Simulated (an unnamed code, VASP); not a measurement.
**Y in VASP and in the unnamed code**

```
Y
1.0
     3.69045    0.00000    0.00000
    -1.84523    3.19603    0.00000
     0.00000    0.00000    5.58086
Y
2
Direct
  0.33333 0.66667 0.25000
  0.66667 0.33333 0.75000
```

Change from the starting cell: z stretched by -2 % at fixed volume.

Alike in both runs: task single point; functional PBE; k mesh 14 × 14 × 8; occupations fermi-dirac, width 0.08 eV; no spin polarisation.

```csv
,VASP,unnamed code
version,VASP 6.6.1,unnamed code
potentials or method,"VASP PAW PBE potentials, release 64 (Y_sv), cutoff 520 eV","all-electron LAPW, scalar-relativistic"
```

|  | VASP | unnamed code | unnamed code less VASP |
| --- | --- | --- | --- |
| pressure (GPa) | -0.1 | 0.0 | +0.11 |
| traceless stress, the component that is largest in VASP (GPa) | 1.16 | 1.16 | -0.002 |

The unnamed code ran all-electron here, and VASP with PAW potentials.
